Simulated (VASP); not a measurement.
# Cr (Im-3m) in VASP: further runs

Cr is run at these levels: r2SCAN; tasks: single point.

Everything below comes from runs of VASP 6.6.1. Logs are shortened: lines on timing, memory, paths and dates and some standing lists are left out, and cuts for length are marked.

## (1) The cell of the first run

The structure is cubic, space group Im-3m (No. 229). Conventional cell: a = 2.830 Å, b = 2.830 Å, c = 2.830 Å, α = 90.00°, β = 90.00°, γ = 90.00°. Cr (site symmetry m-3m) has 14 Cr at 2.45 to 2.83 Å within 3.2 Å.

## (2) Single point, r2SCAN

POSCAR

```
Cr
1.0
   -1.4149597590      1.4149597590      1.4149597590
    1.4149597590     -1.4149597590      1.4149597590
    1.4149597590      1.4149597590     -1.4149597590
Cr
1
Direct
    0.0000000000      0.0000000000      0.0000000000
```

INCAR.step1

```
SYSTEM = Cr
PREC = Accurate
ENCUT = 550
ISMEAR = 1
SIGMA = 0.1
LREAL = .FALSE.
LASPH = .TRUE.
NELM = 120
NBANDS = 12
GGA = PE
ALGO = Normal
EDIFF = 1E-5
LWAVE = .TRUE.
LCHARG = .FALSE.
GGA_COMPAT = .FALSE.
```

INCAR.step2

```
SYSTEM = Cr
PREC = Accurate
ENCUT = 550
EDIFF = 1E-6
ISMEAR = 1
SIGMA = 0.1
LREAL = .FALSE.
LASPH = .TRUE.
NELM = 120
ALGO = Normal
ISIF = 2
LWAVE = .FALSE.
LCHARG = .FALSE.
METAGGA = R2SCAN
LMIXTAU = .TRUE.
NBANDS = 12
ISTART = 1
GGA_COMPAT = .FALSE.
```

KPOINTS

```
Automatic mesh
0
G
  15 15 15
  0 0 0
```

Potentials or basis: VASP PAW PBE potentials, release 64 (Cr_pv).

Started as:

```
$ cat potpaw_PBE.64/Cr_pv/POTCAR > POTCAR
$ cp INCAR.step1 INCAR
$ mpirun -np 1 vasp_std > vasp.out
$ cp INCAR.step2 INCAR
$ mpirun -np 1 vasp_std > vasp.out
```

OUTCAR:

```text
SYSTEM = Cr
   PREC = Accurate
   ENCUT = 550
   EDIFF = 1E-6
   ISMEAR = 1
   LREAL = .FALSE.
   LASPH = .TRUE.
   NELM = 120
   ISIF = 2
   METAGGA = R2SCAN
   ISTART = 1

 ion  position               nearest neighbor table
   1  0.000  0.000  0.000-

  LATTYP: Found a body centered cubic cell.
 ALAT       =     2.8299195180

  Lattice vectors:

 A1 = (  -1.4149597590,   1.4149597590,   1.4149597590)
 A2 = (   1.4149597590,  -1.4149597590,   1.4149597590)
 A3 = (   1.4149597590,   1.4149597590,  -1.4149597590)

Analysis of symmetry for initial positions (statically):
=====================================================================
 Subroutine PRICEL returns:
 Original cell was already a primitive cell.

 Routine SETGRP: Setting up the symmetry group for a
 body centered cubic supercell.

 Subroutine GETGRP returns: Found 48 space group operations
 (whereof 48 operations were pure point group operations)
 out of a pool of 48 trial point group operations.

The static configuration has the point symmetry O_h .

Analysis of symmetry for dynamics (positions and initial velocities):
=====================================================================
 Subroutine PRICEL returns:
 Original cell was already a primitive cell.

 Routine SETGRP: Setting up the symmetry group for a
 body centered cubic supercell.

 Subroutine GETGRP returns: Found 48 space group operations
 (whereof 48 operations were pure point group operations)
 out of a pool of 48 trial point group operations.

The dynamic configuration has the point symmetry O_h .

 Subroutine INISYM returns: Found 48 space group operations
 (whereof 48 operations are pure point group operations),
 and found     1 'primitive' translations

----------------------------------------------------------------------------------------

                                     Primitive cell

  volume of cell :      11.3316

  direct lattice vectors                    reciprocal lattice vectors
    -1.414959759  1.414959759  1.414959759     0.000000000  0.353366940  0.353366940
     1.414959759 -1.414959759  1.414959759     0.353366940  0.000000000  0.353366940
     1.414959759  1.414959759 -1.414959759     0.353366940  0.353366940  0.000000000

  length of vectors
     2.450782193  2.450782193  2.450782193     0.499736319  0.499736319  0.499736319

  position of ions in fractional coordinates (direct lattice)
     0.000000000  0.000000000  0.000000000

  ion indices of the primitive-cell ions
   primitive index   ion index
                 1           1

----------------------------------------------------------------------------------------

 KPOINTS: Automatic mesh

Automatic generation of k-mesh.
 Grid dimensions read from file:
 generate k-points for:   15   15   15

 Generating k-lattice:

  Cartesian coordinates                     Fractional coordinates (reciprocal lattice)
     0.000000000  0.023557796  0.023557796     0.066666667  0.000000000  0.000000000
     0.023557796  0.000000000  0.023557796     0.000000000  0.066666667  0.000000000
     0.023557796  0.023557796  0.000000000     0.000000000  0.000000000  0.066666667

  Length of vectors
     0.033315755  0.033315755  0.033315755

  Shift w.r.t. Gamma in fractional coordinates (k-lattice)
     0.000000000  0.000000000  0.000000000

 Subroutine IBZKPT returns following result:
 ===========================================

 Found    120 irreducible k-points:

 Following reciprocal coordinates:
            Coordinates               Weight
  0.000000  0.000000  0.000000      1.000000
  0.066667  0.000000  0.000000     12.000000
  0.133333  0.000000  0.000000     12.000000
  0.200000  0.000000  0.000000     12.000000
  0.266667  0.000000  0.000000     12.000000
  0.333333  0.000000  0.000000     12.000000
[... 16 lines left out ...]
  0.333333  0.200000 -0.000000     48.000000
  0.400000  0.200000  0.000000     24.000000
 [... further k-points ...]
   k-points           NKPTS =    120   k-points in BZ     NKDIM =    120   number of bands    NBANDS=     12
   number of dos      NEDOS =    301   number of ions     NIONS =      1
   total plane-waves  NPLWV =   8000
   dimension x,y,z NGX =    20 NGY =   20 NGZ =   20
   dimension x,y,z NGXF=    40 NGYF=   40 NGZF=   40
   ions per type =               1
   NGX,Y,Z   is equivalent  to a cutoff of  13.57, 13.57, 13.57 a.u.
   NGXF,Y,Z  is equivalent  to a cutoff of  27.13, 27.13, 27.13 a.u.
 SYSTEM =  Cr
   PREC   = accura    normal or accurate (medium, high low for compatibility)
   ISTART =      1    job   : 0-new  1-cont  2-samecut
   ICHARG =      0    charge: 1-file 2-atom 10-const
   ISPIN  =      1    spin polarized calculation?
   LNONCOLLINEAR =      F non collinear calculations
   LSORBIT =      F    spin-orbit coupling
   LASPH  =      T    aspherical Exc in radial PAW
   ENCUT  =  550.0 eV  40.42 Ry    6.36 a.u.   4.69  4.69  4.69*2*pi/ulx,y,z
   NELM   =    120;   NELMIN=  2; NELMDL=  0     # of ELM steps
   EDIFF  = 0.1E-05   stopping-criterion for ELM
   LREAL  =      F    real-space projection
   EDIFFG = 0.1E-04   stopping-criterion for IOM
   NSW    =      0    number of steps for IOM
   IBRION =     -1    ionic relax: 0-MD 1-quasi-New 2-CG
   NFREE  =      0    steps in history (QN), initial steepest desc. (CG)
   ISIF   =      2    stress and relaxation
   ISYM   =      2    0-nonsym 1-usesym 2-fastsym
   POTIM  = 0.5000    time-step for ionic-motion
   TEBEG  =    0.0;   TEEND  =   0.0 temperature during run
   PSTRESS=    0.0 pullay stress
   NELECT =      12.0000    total number of electrons
   NUPDOWN=      -1.0000    fix difference up-down
   EMIN   =  10.00;   EMAX   =-10.00  energy-range for DOS
   EFERMI =   0.00;   METHOD = LEGACY
   ISMEAR =     1;   SIGMA  =   0.10  broadening in eV -4-tet -1-fermi 0-gaus
   EFERMI_NEDOS =   21; number of points for ismear=-14 and -15
   IALGO  =     38    algorithm
   IMIX   =      4    mixing-type and parameters
     AMIX     =   0.40;   BMIX     =  1.00
     AMIX_MAG =   1.60;   BMIX_MAG =  1.00
  volume/ion in A,a.u.               =      11.33        76.47
  Fermi-wavevector in a.u.,A,eV,Ry     =   1.668673  3.153334 37.884995  2.784469
  Thomas-Fermi vector in A             =   2.754479
   LORBIT       =      0    0 simple, 1 ext, 2 COOP (PROOUT), +10 PAW based schemes
   METAGGA = R2SCAN    functional components
   LHFCALC =     F    Hartree Fock is set to
   AEXX    =    0.0000 exact exchange contribution
   IVDW    =     0    specifies the selected vdW correction
   LEPSILON=     F    determine dielectric tensor
   LRPA    =     F    only Hartree local field effects (RPA)
 non-spin polarized calculation
 Methfessel and Paxton  Order N= 1 SIGMA  =   0.10
  energy-cutoff  :      550.00
  volume of cell :       11.33
 maximum number of plane-waves:       350
   NGX =  9   NGY =  9   NGZ =  9

 number of electron      12.0000002 magnetization

 Free energy of the ion-electron system (eV)
  ---------------------------------------------------
  ext. energy  EPLUGINS =         0.00000000
  ---------------------------------------------------
  free energy    TOTEN  =       -14.79937484 eV

  energy without entropy =      -14.79881247  energy(sigma->0) =      -14.79918738

 E-fermi :  11.1638     XC(G=0): -15.1127

 val. band max:       11.1454953837   @ k =  -0.2000   0.2000   0.1333
 cond. band min:      11.1707536602   @ k =   0.0667   0.0667   0.0667
 fundamental gap:      0.0252582765
 Fermi energy:        11.1638290489

 k-point     1 :       0.0000    0.0000    0.0000
  band No.  band energies     occupation
      1     -33.1203      2.00000
      2     -33.1203      2.00000
      3     -33.1203      2.00000
      4       2.7023      2.00000
      5      10.2010      2.00000
      6      10.2010      2.00000
      7      10.2010      2.00000
      8      12.6271     -0.00000
      9      12.6271     -0.00000
     10      14.4018      0.00000
     11      34.4424      0.00000
     12      34.4424      0.00000

 k-point     2 :       0.0667    0.0000    0.0000
  band No.  band energies     occupation
      1     -33.1664      2.00000
      2     -33.1342      2.00000
      3     -33.1206      2.00000
      4       2.9097      2.00000
      5      10.1193      2.00000
      6      10.1858      2.00000
      7      10.3410      2.00000
      8      12.5345     -0.00000
      9      12.6321     -0.00000
     10      14.4013      0.00000
     11      33.9692      0.00000
     12      34.3845      0.00000

 k-point     3 :       0.1333    0.0000    0.0000
  band No.  band energies     occupation
      1     -33.2958      2.00000
      2     -33.1735      2.00000
      3     -33.1214      2.00000
      4       3.5060      2.00000
      5       9.8937      2.00000
      6      10.1132      2.00000
      7      10.7475      2.00000
      8      12.3376     -0.00000
      9      12.6512     -0.00000
     10      14.4001      0.00000
     11      32.6459      0.00000
     12      34.0138      0.00000
[... 286 lines left out ...]
 k-point    23 :       0.3333    0.2000   -0.0000
  band No.  band energies     occupation
      1     -33.9943      2.00000
      2     -33.5546      2.00000
      3     -33.2191      2.00000
      4       7.3895      2.00000
      5       8.6533      2.00000
      6       9.7807      2.00000
      7      12.4143     -0.00000
      8      13.1192     -0.00000
      9      14.3326      0.00000
     10      16.4543      0.00000
     11      22.6789      0.00000
     12      26.0825      0.00000

 k-point    24 :       0.4000    0.2000    0.0000
  band No.  band energies     occupation
      1     -34.0106      2.00000
      2     -33.5822      2.00000
      3     -33.2210      2.00000
      4       7.3747      2.00000
      5       8.6367      2.00000
      6       9.9499      2.00000
      7      12.4842     -0.00000
      8      13.1573     -0.00000
      9      14.3278      0.00000
     10      17.1656      0.00000
     11      21.6371      0.00000
     12      25.8582      0.00000

 [... further k-points ...]
[... 5 lines left out ...]
  --------------------------------------------------------------------------------------
  -------------------------------------------------------------------------------------
  Total        0.0429773      0.0429773      0.0429773      0.0000000     -0.0000000      0.0000000
  in kB        6.0765508      6.0765508      6.0765508      0.0000000     -0.0000000      0.0000000
  external PRESSURE =       6.0765508 kB  Pullay stress =       0.0000000 kB

 VOLUME and BASIS-vectors are now :
 -----------------------------------------------------------------------------
  energy-cutoff  :      550.00
  volume of cell :       11.33
      direct lattice vectors                 reciprocal lattice vectors
    -1.414959759  1.414959759  1.414959759     0.000000000  0.353366940  0.353366940
     1.414959759 -1.414959759  1.414959759     0.353366940  0.000000000  0.353366940
     1.414959759  1.414959759 -1.414959759     0.353366940  0.353366940  0.000000000

 POSITION                                       TOTAL-FORCE (eV/Angst)
 -----------------------------------------------------------------------------------
      0.00000      0.00000      0.00000         0.000000     -0.000000      0.000000
 -----------------------------------------------------------------------------------
    total drift:                                0.000000      0.000000      0.000000

  FREE ENERGIE OF THE ION-ELECTRON SYSTEM (eV)
  ---------------------------------------------------
  free  energy   TOTEN  =       -14.7993748410 eV

  energy  without entropy=      -14.7988124704  energy(sigma->0) =      -14.79918738
```

It took 29 s on 1 thread of Intel Xeon 6975P-C (Granite Rapids), shared host; peak memory 0.14 GiB.

Results:

```yaml
Free_energy: -14.7994 eV
Pressure: 0.6 GPa
Band_gap_on_the_k_mesh: zero (band 6 reaches 13.61 eV, above the bottom of band 7 at 10.20 eV)
```

Caveat: the PAW data sets were made with another functional, which shifts forces and pressure a little; the run has no spin polarisation. Spin polarisation is off, so any magnetic state and its effect on volume and gap are missing.

## (3) Single point, r2SCAN

POSCAR is that of step 2.

INCAR.step1

```
PREC = Accurate ; ENCUT = 550
ISMEAR = 1 ; SIGMA = 0.2
LREAL = False ; LASPH = True
NELM = 120 ; NBANDS = 12
GGA = PE ; ALGO = Normal
EDIFF = 1E-5 ; LWAVE = True
LCHARG = False ; GGA_COMPAT = False
```

INCAR.step2

```
PREC = Accurate ; ENCUT = 550
EDIFF = 1E-6 ; ISMEAR = 1
SIGMA = 0.2 ; LREAL = False
LASPH = True ; NELM = 120
ALGO = Normal ; ISIF = 2
LWAVE = False ; LCHARG = False
METAGGA = R2SCAN ; LMIXTAU = True
NBANDS = 12 ; ISTART = 1
GGA_COMPAT = False
```

KPOINTS

```
Automatic mesh
0
Gamma
  15 15 15
```

Potentials or basis: VASP PAW PBE potentials, release 64 (Cr_pv).

Started as:

```
$ cat potpaw_PBE.64/Cr_pv/POTCAR > POTCAR
$ cp INCAR.step1 INCAR
$ mpirun -np 1 vasp_std > vasp.out
$ cp INCAR.step2 INCAR
$ mpirun -np 1 vasp_std > vasp.out
```

Run time: 28 s. Hardware: 1 thread of Intel Xeon 6975P-C (Granite Rapids), shared host; peak memory 0.13 GiB.

The run converged. Its results:

* Free energy: -14.8006 eV
* Pressure: 0.6 GPa
* Band gap on the k mesh: zero (band 6 reaches 13.62 eV, above the bottom of band 7 at 10.20 eV)

Levels at points of the mesh, in eV from the Fermi level:
```tsv
k point	band 2	band 3	band 4	band 5	band 6	band 7	band 8	band 9	band 10	band 11
(0.00, 0.00, 0.00)	-44.28	-44.28	-8.47	-0.96	-0.96	-0.96	1.46	1.46	3.24	23.27
```

Caveat: the PAW data sets were made with another functional, which shifts forces and pressure a little; the run has no spin polarisation. Spin polarisation is off, so any magnetic state and its effect on volume and gap are missing.

## (4) Single point, r2SCAN

POSCAR is that of step 3.

INCAR.step1

```
SYSTEM = Cr
PREC = Accurate ; ENCUT = 550
ISMEAR = 1 ; SIGMA = 0.3
LREAL = .False. ; LASPH = .True.
NELM = 120 ; NBANDS = 12
GGA = PE ; ALGO = Normal
EDIFF = 1E-5 ; LWAVE = .True.
LCHARG = .False. ; GGA_COMPAT = .False.
```

INCAR.step2

```
SYSTEM = Cr
PREC = Accurate ; ENCUT = 550
EDIFF = 1E-6 ; ISMEAR = 1
SIGMA = 0.3 ; LREAL = .False.
LASPH = .True. ; NELM = 120
ALGO = Normal ; ISIF = 2
LWAVE = .False. ; LCHARG = .False.
METAGGA = R2SCAN ; LMIXTAU = .True.
NBANDS = 12 ; ISTART = 1
GGA_COMPAT = .False.
```

KPOINTS

```
regular mesh
0
Gamma
  15 15 15
  0 0 0
```

Started as:

```
$ cat potpaw_PBE.64/Cr_pv/POTCAR > POTCAR
$ cp INCAR.step1 INCAR
$ mpirun -np 1 vasp_std > vasp.out
$ cp INCAR.step2 INCAR
$ mpirun -np 1 vasp_std > vasp.out
```

Wall time 28 s (1 thread of Intel Xeon 6975P-C (Granite Rapids), shared host); peak memory 0.13 GiB.

Results (log left out):

```yaml
Free_energy: -14.8020 eV
Pressure: 0.5 GPa
Band_gap_on_the_k_mesh: zero (band 6 reaches 13.62 eV, above the bottom of band 7 at 10.21 eV)
```

Levels at points of the mesh, in eV from the Fermi level:
```tsv
k point	band 3	band 4	band 5	band 6	band 7	band 8	band 9	band 10
(0.00, 0.00, 0.00)	-44.29	-8.48	-0.97	-0.97	-0.97	1.45	1.45	3.23
```

Caveat: the PAW data sets were made with another functional, which shifts forces and pressure a little; the run has no spin polarisation. Spin polarisation is off, so any magnetic state and its effect on volume and gap are missing.

## (5) Single point, r2SCAN

POSCAR is that of step 4.

INCAR.step1

```
SYSTEM = Cr
  ALGO = Normal
  EDIFF = 1E-5
  ENCUT = 550
  GGA = PE
  GGA_COMPAT = .False.
  ISMEAR = 1
  LASPH = .True.
  LCHARG = .False.
  LREAL = .False.
  LWAVE = .True.
  NBANDS = 12
  NELM = 120
  PREC = Accurate
  SIGMA = 0.6
```

INCAR.step2

```
SYSTEM = Cr
  ALGO = Normal
  EDIFF = 1E-6
  ENCUT = 550
  GGA_COMPAT = .False.
  ISIF = 2
  ISMEAR = 1
  ISTART = 1
  LASPH = .True.
  LCHARG = .False.
  LMIXTAU = .True.
  LREAL = .False.
  LWAVE = .False.
  METAGGA = R2SCAN
  NBANDS = 12
  NELM = 120
  PREC = Accurate
  SIGMA = 0.6
```

KPOINTS

```
k-points
0
Gamma
  15 15 15
  0 0 0
```

Started as:

```
$ cat potpaw_PBE.64/Cr_pv/POTCAR > POTCAR
$ cp INCAR.step1 INCAR
$ mpirun -np 1 vasp_std > vasp.out
$ cp INCAR.step2 INCAR
$ mpirun -np 1 vasp_std > vasp.out
```

Wall time 29 s (1 thread of Intel Xeon 6975P-C (Granite Rapids), shared host); peak memory 0.13 GiB.

The run converged. Its results:

```yaml
Free_energy: -14.7992 eV
Pressure: 0.2 GPa
Band_gap_on_the_k_mesh: zero (band 6 reaches 13.61 eV, above the bottom of band 7 at 10.20 eV)
```

Levels at points of the mesh, in eV from the Fermi level:
```
           k point  band 3  band 4  band 5  band 6  band 7  band 8  band 9  band 10
(0.00, 0.00, 0.00)  -44.31   -8.49   -0.99   -0.99   -0.99    1.44    1.44     3.21
```

Caveat: the PAW data sets were made with another functional, which shifts forces and pressure a little; the run has no spin polarisation.

[end of part 1 of 2]
